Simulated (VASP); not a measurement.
# Al9C in VASP: relaxation of the atoms with PBEsol

Aim: the relaxation of the atoms of Al9C with PBEsol.

Everything below comes from runs of VASP 6.6.1. Logs are shortened: lines on timing, memory, paths and dates and some standing lists are left out, and cuts for length are marked.

### Step 1. The cell of the first run

The cell holds a slab with vacuum, 10 atoms: a = 2.836 Å, b = 9.744 Å, c = 20.252 Å, α = 90.00°, β = 90.00°, γ = 98.37°.

### Step 2. Relaxation of the atoms, PBEsol

Contents of INCAR:

```
SYSTEM = Al9C
PREC = Accurate
ENCUT = 520
EDIFF = 1E-7
ISMEAR = 0
SIGMA = 0.1
LREAL = .FALSE.
LASPH = .TRUE.
NELM = 120
ALGO = Normal
ISIF = 2
LWAVE = .FALSE.
LCHARG = .FALSE.
LDIPOL = .TRUE.
IDIPOL = 3
DIPOL = 0.5 0.5 0.333
GGA = PS
IBRION = 2
NSW = 36
EDIFFG = -0.025
GGA_COMPAT = .FALSE.
NELMIN = 4
NELMDL = -8
```

Contents of KPOINTS:

```
regular mesh
0
G
  9 3 1
  0 0 0
```

Contents of POSCAR:

```
Al9C
1.0
    2.8360890835      0.0000000000      0.0000000000
   -1.4180445418      9.6401013233      0.0000000000
    0.0000000000      0.0000000000     20.2523775103
Al C
9 1
Selective dynamics
Direct
    0.5324569575      0.0649139150      0.1975076752  F F F
    0.6709806898      0.3419613796      0.2463716781  F F F
    0.2986854362      0.5973708725      0.2561444787  F F F
    0.9263901827      0.8527803654      0.2659172793  F F F
    0.0640247854      0.1277465533      0.3150759955  F F F
    0.2000840281      0.4041004178      0.3702277336  F F F
    0.8287416339      0.6594765634      0.3778305236  F F F
    0.4529560429      0.9112537669      0.3867831576  F F F
    0.5925587471      0.1816395529      0.4321654337  F F F
    0.5925587471      0.9316395529      0.4813429950  F F T
```

Potentials or basis: VASP PAW PBE potentials, release 64 (Al, C).

Command:

```bash
$ cat potpaw_PBE.64/Al/POTCAR potpaw_PBE.64/C/POTCAR > POTCAR
$ mpirun -np 1 vasp_std > vasp.out
```

OUTCAR:

```text
SYSTEM = Al9C
   PREC = Accurate
   ENCUT = 520
   EDIFF = 1E-7
   ISMEAR = 0
   LREAL = .FALSE.
   LASPH = .TRUE.
   NELM = 120
   ISIF = 2
   GGA = PS
   IBRION = 2
   NSW = 36
   EDIFFG = -0.025
   NELMIN = 4
   NELMDL = -8

 ion  position               nearest neighbor table
   1  0.532  0.065  0.198-   5 2.84   5 2.84   2 2.85   4 2.85   4 2.85
   2  0.671  0.342  0.246-   3 2.85   3 2.85   1 2.85   5 2.87   5 2.87   6 2.94   6 2.95
   3  0.299  0.597  0.256-   2 2.85   4 2.85   4 2.85   2 2.85   7 2.90   7 2.91   6 2.97
   4  0.926  0.853  0.266-   5 2.83   3 2.85   3 2.85   1 2.85   1 2.85   8 2.88   8 2.89   7 2.93

   5  0.064  0.128  0.315-   9 2.81   9 2.81   4 2.83   1 2.84   1 2.84   2 2.87   2 2.87   6 2.89
                             8 2.91   8 2.92
   6  0.200  0.404  0.370-   7 2.84   7 2.85   9 2.86   9 2.87   5 2.89   2 2.94   2 2.95   3 2.97

   7  0.829  0.659  0.378-   8 2.81   8 2.82   6 2.84   6 2.85   3 2.90   3 2.91   4 2.93
   8  0.453  0.911  0.387-  10 1.96   9 2.76   7 2.81   7 2.82   4 2.88   4 2.89   5 2.91   5 2.92

   9  0.593  0.182  0.432-  10 2.63   8 2.76   5 2.81   5 2.81   6 2.86   6 2.87
  10  0.593  0.932  0.481-   8 1.96   9 2.63

  LATTYP: Found a base centered orthorhombic cell.
 ALAT       =     2.8360890835
 B/A-ratio  =     6.7981653887
 C/A-ratio  =     7.1409525279

  Lattice vectors:

 A1 = (   1.4180445418,  -9.6401013233,   0.0000000000)
 A2 = (   1.4180445417,   9.6401013233,   0.0000000000)
 A3 = (   0.0000000000,   0.0000000000,  20.2523775103)

Analysis of symmetry for initial positions (statically):
=====================================================================
 Subroutine PRICEL returns:
 Original cell was already a primitive cell.

 Routine SETGRP: Setting up the symmetry group for a
 base centered orthorhombic supercell.

 Subroutine GETGRP returns: Found  1 space group operations
 (whereof  1 operations were pure point group operations)
 out of a pool of  8 trial point group operations.

The static configuration has the point symmetry C_1 .

Analysis of symmetry for dynamics (positions and initial velocities):
=====================================================================
 Subroutine PRICEL returns:
 Original cell was already a primitive cell.

 Routine SETGRP: Setting up the symmetry group for a
 base centered orthorhombic supercell.

 Subroutine GETGRP returns: Found  1 space group operations
 (whereof  1 operations were pure point group operations)
 out of a pool of  8 trial point group operations.

The dynamic configuration has the point symmetry C_1 .

Analysis of constrained symmetry for selective dynamics:
=====================================================================
 Subroutine PRICEL returns:
 Original cell was already a primitive cell.

 Routine SETGRP: Setting up the symmetry group for a
 base centered orthorhombic supercell.

 Subroutine GETGRP returns: Found  1 space group operations
 (whereof  1 operations were pure point group operations)
 out of a pool of  8 trial point group operations.

The constrained configuration has the point symmetry C_1 .

 Subroutine INISYM returns: Found  1 space group operations
 (whereof  1 operations are pure point group operations),
 and found     1 'primitive' translations

----------------------------------------------------------------------------------------

                                     Primitive cell

  volume of cell :     553.7038

  direct lattice vectors                    reciprocal lattice vectors
     2.836089084  0.000000000  0.000000000     0.352598233  0.051866675  0.000000000
    -1.418044542  9.640101323  0.000000000     0.000000000  0.103733350  0.000000000
     0.000000000  0.000000000 20.252377510     0.000000000  0.000000000  0.049376919

  length of vectors
     2.836089084  9.743839276 20.252377510     0.356392573  0.103733350  0.049376919
[... 61 lines left out ...]
|                                                                             |
|     Results are often still useful ...                                      |
|                                                                             |
 -----------------------------------------------------------------------------

 WARNING: IBZKPT: internal override: KBLOWUP is changed to .FALSE.
      ... skipping the blow-up phase ...

 Subroutine IBZKPT returns following result:
 ===========================================

 Found     14 irreducible k-points:

 Following reciprocal coordinates:
            Coordinates               Weight
  0.000000  0.000000  0.000000      1.000000
  0.111111  0.000000  0.000000      2.000000
  0.222222 -0.000000  0.000000      2.000000
  0.333333 -0.000000  0.000000      2.000000
  0.444444 -0.000000  0.000000      2.000000
  0.000000  0.333333  0.000000      2.000000
  0.111111  0.333333  0.000000      2.000000
  0.222222  0.333333  0.000000      2.000000
  0.333333  0.333333  0.000000      2.000000
  0.444444  0.333333  0.000000      2.000000
 -0.444444  0.333333  0.000000      2.000000
 -0.333333  0.333333  0.000000      2.000000
 -0.222222  0.333333  0.000000      2.000000
 -0.111111  0.333333  0.000000      2.000000
   k-points           NKPTS =     14   k-points in BZ     NKDIM =     14   number of bands    NBANDS=     21
   number of dos      NEDOS =    301   number of ions     NIONS =     10
   total plane-waves  NPLWV = 276480
   dimension x,y,z NGX =    24 NGY =   72 NGZ =  160
   dimension x,y,z NGXF=    48 NGYF=  144 NGZF=  320
   ions per type =               9   1
   NGX,Y,Z   is equivalent  to a cutoff of  14.07, 12.28, 13.13 a.u.
   NGXF,Y,Z  is equivalent  to a cutoff of  28.14, 24.57, 26.27 a.u.
 SYSTEM =  Al9C
   PREC   = accura    normal or accurate (medium, high low for compatibility)
   ISTART =      0    job   : 0-new  1-cont  2-samecut
   ICHARG =      2    charge: 1-file 2-atom 10-const
   ISPIN  =      1    spin polarized calculation?
   LNONCOLLINEAR =      F non collinear calculations
   LSORBIT =      F    spin-orbit coupling
   LASPH  =      T    aspherical Exc in radial PAW
   ENCUT  =  520.0 eV  38.22 Ry    6.18 a.u.   5.27 18.12 37.66*2*pi/ulx,y,z
   NELM   =    120;   NELMIN=  4; NELMDL= -8     # of ELM steps
   EDIFF  = 0.1E-06   stopping-criterion for ELM
   LREAL  =      F    real-space projection
   EDIFFG = -.3E-01   stopping-criterion for IOM
   NSW    =     36    number of steps for IOM
   IBRION =      2    ionic relax: 0-MD 1-quasi-New 2-CG
   NFREE  =      1    steps in history (QN), initial steepest desc. (CG)
   ISIF   =      2    stress and relaxation
   ISYM   =      2    0-nonsym 1-usesym 2-fastsym
   POTIM  = 0.5000    time-step for ionic-motion
   TEBEG  =    0.0;   TEEND  =   0.0 temperature during run
   PSTRESS=    0.0 pullay stress
   NELECT =      31.0000    total number of electrons
   NUPDOWN=      -1.0000    fix difference up-down
   EMIN   =  10.00;   EMAX   =-10.00  energy-range for DOS
   EFERMI =   0.00;   METHOD = LEGACY
   ISMEAR =     0;   SIGMA  =   0.10  broadening in eV -4-tet -1-fermi 0-gaus
   EFERMI_NEDOS =   21; number of points for ismear=-14 and -15
   IALGO  =     38    algorithm
   IMIX   =      4    mixing-type and parameters
     AMIX     =   0.40;   BMIX     =  1.00
     AMIX_MAG =   1.60;   BMIX_MAG =  1.00
  volume/ion in A,a.u.               =      55.37       373.66
  Fermi-wavevector in a.u.,A,eV,Ry     =   0.626281  1.183500  5.336593  0.392228
  Thomas-Fermi vector in A             =   1.687480
   LORBIT       =      0    0 simple, 1 ext, 2 COOP (PROOUT), +10 PAW based schemes
   GGA     = PS    functional components
   LHFCALC =     F    Hartree Fock is set to
   AEXX    =    0.0000 exact exchange contribution
   IVDW    =     0    specifies the selected vdW correction
   LEPSILON=     F    determine dielectric tensor
   LRPA    =     F    only Hartree local field effects (RPA)
 conjugate gradient relaxation of ions
 non-spin polarized calculation
 Gauss-broadening in eV      SIGMA  =   0.10
  energy-cutoff  :      520.00
  volume of cell :      553.70
 maximum number of plane-waves:     14935
 NGX is ok and might be reduce to    24

--------------------------------------- Ionic step        1  -------------------------------------------

 number of electron      31.0000000 magnetization

 Free energy of the ion-electron system (eV)
  ---------------------------------------------------
  ext. energy  EPLUGINS =         0.00000000
  ---------------------------------------------------
  free energy    TOTEN  =       -38.32874133 eV

  energy without entropy =      -38.30626308  energy(sigma->0) =      -38.31750220

------------------------ aborting loop because EDIFF is reached ----------------------------------------

  FORCE on cell =-STRESS in cart. coord.  units (eV):
  Direction    XX          YY          ZZ          XY          YZ          ZX
  --------------------------------------------------------------------------------------
  -------------------------------------------------------------------------------------
  Total       -7.5680287     -9.0470366     -0.3176791      1.2027879      1.1422660      0.1684316
  in kB      -21.8985757    -26.1781800     -0.9192249      3.4803439      3.3052198      0.4873675
  external PRESSURE =     -16.3319935 kB  Pullay stress =       0.0000000 kB
[... 75 lines left out ...]
--------------------------------------- Ionic step        3  -------------------------------------------

 number of electron      31.0000000 magnetization

 dipolmoment           0.000000      0.000000      0.198018 electrons x Angstroem

 Free energy of the ion-electron system (eV)
  ---------------------------------------------------
  ext. energy  EPLUGINS =         0.00000000
  ---------------------------------------------------
  free energy    TOTEN  =       -38.34054435 eV

  energy without entropy =      -38.31807231  energy(sigma->0) =      -38.32930833

 E-fermi :  -1.2566     XC(G=0):  -3.8961

 val. band max:       -1.3055174074   @ k =   0.4444   0.3333   0.0000
 cond. band min:      -1.2524338609   @ k =   0.2222   0.3333   0.0000
 fundamental gap:      0.0530835465
 Fermi energy:        -1.2565829235

 k-point     1 :       0.0000    0.0000    0.0000
  band No.  band energies     occupation
      1     -11.8893      2.00000
      2     -10.9097      2.00000
      3      -9.8244      2.00000
      4      -9.6345      2.00000
      5      -8.5499      2.00000
      6      -7.2148      2.00000
[... 325 lines left out ...]
     20       0.7192      0.00000
     21       1.3660      0.00000

------------------------ aborting loop because EDIFF is reached ----------------------------------------

 vacuum level on the upper side and lower side of the slab       (xc-potential included)         0.570        -0.706

  FORCE on cell =-STRESS in cart. coord.  units (eV):
  Direction    XX          YY          ZZ          XY          YZ          ZX
  --------------------------------------------------------------------------------------
  -------------------------------------------------------------------------------------
  Total       -7.4784741     -9.1574873      0.7556297      1.2514681      1.1705639      0.3745779
  in kB      -21.6394440    -26.4977763      2.1864628      3.6212032      3.3871016      1.0838653
  external PRESSURE =     -15.3169191 kB  Pullay stress =       0.0000000 kB
[... 25 lines left out ...]
  FREE ENERGIE OF THE ION-ELECTRON SYSTEM (eV)
  ---------------------------------------------------
  free  energy   TOTEN  =       -38.3405443454 eV

  energy  without entropy=      -38.3180723115  energy(sigma->0) =      -38.32930833

 reached required accuracy - stopping structural energy minimisation

 vacuum level on the upper side and lower side of the slab         4.281         2.967
```

Wall time 21 min (1 thread of AMD EPYC 7R13, shared host); peak memory 0.71 GiB.

Results:

```yaml
Free_energy: -38.3405 eV
Energy_gained_by_relaxing: 1.2 meV/atom
Ionic_steps: 3
Band_gap_on_the_k_mesh: zero (an odd number of electrons rules out a gap without spin polarisation)
```

Step by step:
| step | energy change (eV) | largest force on free atoms (eV/Å) | pressure (GPa) |
| --- | --- | --- | --- |
| 1 | 0.0000 | 0.5370 | -1.63 |
| 2 | -0.0099 | 0.2225 | -1.57 |
| 3 | -0.0118 | 0.0003 | -1.53 |

Final structure:
```
Al C
1.0
     2.83609    0.00000    0.00000
    -1.41804    9.64010    0.00000
     0.00000    0.00000   20.25238
Al C
9 1
Direct
  0.53246 0.06491 0.19751
  0.67098 0.34196 0.24637
  0.29869 0.59737 0.25614
  0.92639 0.85278 0.26592
  0.06402 0.12775 0.31508
  0.20008 0.40410 0.37023
  0.82874 0.65948 0.37783
  0.45296 0.91125 0.38678
  0.59256 0.18164 0.43217
  0.59256 0.93164 0.47924
```

Levels at points of the mesh, in eV from the Fermi level:
```csv
k point,band 12,band 13,band 14,band 15,band 16,band 17,band 18,band 19
"(0.00, 0.00, 0.00)",-2.16,-1.59,-1.49,-0.97,0.14,0.82,1.86,2.17
```

Caveat: the PAW data sets were made with another functional, which shifts forces and pressure a little.

The gap in the log of VASP goes by the Fermi energy; the results here count the filled bands.